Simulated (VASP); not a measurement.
Write the native input for VASP 6.6.1 that does the following.

- Task: relaxation of cell and atoms
- Functional: PBEsol
- Potentials or basis: VASP PAW PBE potentials, release 64 (Ti_sv, O)
- Cutoff: 600 eV
- k mesh: 5 × 5 × 5
- Occupations: gaussian, width 0.01 eV
- Spin: no spin polarisation
- Dipole correction: no
- Further INCAR settings: ALGO = Normal; EDIFF = 1e-07; IBRION = 2; EDIFFG = -0.01; NSW = 60; ISIF = 3

The structure of TiO2 lies in POSCAR:

```
TiO2
1.0
    1.4973300000      0.8644800000      6.9815400000
   -1.4973300000      0.8644800000      6.9815400000
    0.0000000000     -1.7289700000      6.9815400000
Ti O
1 2
Direct
    0.0000000000      0.0000000000      0.0000000000
    0.6204700000      0.6204700000      0.6204700000
    0.3795300000      0.3795300000      0.3795300000
```

These files were run (other wordings do the same):

INCAR

```
SYSTEM = TiO2
ALGO = Normal
EDIFF = 1E-7
EDIFFG = -0.01
ENCUT = 600
GGA = PS
IBRION = 2
ISIF = 3
ISMEAR = 0
LASPH = .TRUE.
LCHARG = .FALSE.
LREAL = .FALSE.
LWAVE = .FALSE.
NELM = 100
NSW = 60
PREC = Accurate
SIGMA = 0.01
```

KPOINTS

```
k-points
0
G
  5 5 5
  0 0 0
```

Potentials or basis: VASP PAW PBE potentials, release 64 (Ti_sv, O).

The run is started by

```console
$ cat potpaw_PBE.64/Ti_sv/POTCAR potpaw_PBE.64/O/POTCAR > POTCAR
$ mpirun -np 1 vasp_std > vasp.out
```

It gave:

```yaml
Relaxed_volume: 14.13 Å³/atom
Relaxed_cell: a = 5.837 Å, b = 5.837 Å, c = 5.837 Å, α = 29.39°, β = 29.39°, γ = 29.39°
Space_group_after_relaxing_to_0.1_Å: R-3m (No. 166)
Energy_gained_by_relaxing: 12.1 meV/atom
Ionic_steps: 34
Pressure_after_relaxing: 0.0 GPa
Largest_force_after_relaxing: 0.006 eV/Å
Band_gap_on_the_k_mesh: 2.74 eV (least direct gap 2.91 eV)
```

Caveat: the k points lie up to 0.50 Å⁻¹ apart in the final cell; the volume moved by over 15 % at a fixed basis, so the end points are rough; the PAW data sets were made with another functional, which shifts forces and pressure a little.

Run time: 28 min on 1 thread of AMD EPYC 9R45 (Zen 5), on a shared host, peak memory 0.53 GiB.
